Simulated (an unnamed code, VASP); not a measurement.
Two plane-wave programs on Al

INCAR

```
ALGO = Fast
EDIFF = 1E-6
ENCUT = 520
GGA = PS
ISIF = 2
ISMEAR = 0
LASPH = True
LCHARG = False
LREAL = False
LWAVE = False
NBANDS = 10
NELM = 60
PREC = Accurate
SIGMA = 0.15
```

The input KPOINTS:

```
k-points
0
Gamma
  24 24 14
```

POSCAR

```
Al
1.0
    2.9925736898      0.0000000000      0.0000000000
   -1.4962868449      2.5916448380      0.0000000000
    0.0000000000      0.0000000000      4.5213833727
Al
2
Direct
    0.6666666667      0.3333333333      0.7500000000
    0.3333333333      0.6666666667      0.2500000000
```

Input for the unnamed code:

```yaml
crystal:
  lattice:
    - [2.9925736898, 0.0, 0.0]
    - [-1.4962868449, 2.591644838, 0.0]
    - [0.0, 0.0, 4.5213833727]
  atoms:
    - { symbol: Al, position: [0.6666666667, 0.3333333333, 0.75] }
    - { symbol: Al, position: [0.3333333333, 0.6666666667, 0.25] }
basis:
  ecutwfc: 420
kpoints:
  mp_grid: { grid: [24, 24, 14] }
hamiltonian:
  xc: pbesol
scf:
  occupations: { method: gaussian, width: 0.15 }
output:
  forces: true
  stress: true
  eigenvalues: true
```

Change from the starting cell: strain +0.050 along x and y, -0.025 along z, atoms carried along.

Alike in both runs: task single point; functional PBEsol; k mesh 24 × 24 × 14; occupations gaussian, width 0.15 eV; no spin polarisation.

|  | VASP | unnamed code |
| --- | --- | --- |
| version | VASP 6.6.1 | unnamed code |
| potentials or method | VASP PAW PBE potentials, release 64 (Al) | scalar-relativistic, plane waves, PAW |
| plane-wave cutoff (eV) | 520 | 420 |
| valence electrons in the cell | 6 | 6 |

```tsv
	VASP	unnamed code	unnamed code less VASP
gap on the k mesh at the Fermi level (eV)	none	none	-
pressure (GPa)	-4.3	-4.3	-0.04
traceless stress, the component that is largest in VASP (GPa)	2.88	2.87	-0.019
```

VASP's potentials were made for PBE, not for PBEsol. A gap of «none» marks a metal or a gap that the smearing closes.

How long it took:

- unnamed code: 6.7 s of wall time on 2 threads of an AMD EPYC (Zen 3), started by `dft run input.yaml --threads 2 --pin off --max-ram 5120MiB --backend cpu --events-out ev --progress --plain --runs-dir out`.

Each run was timed once on a host shared with other jobs, which can slow it. A run may also have computed things that aren't shown. The unnamed code was a development build. These times show the scale of the cost.
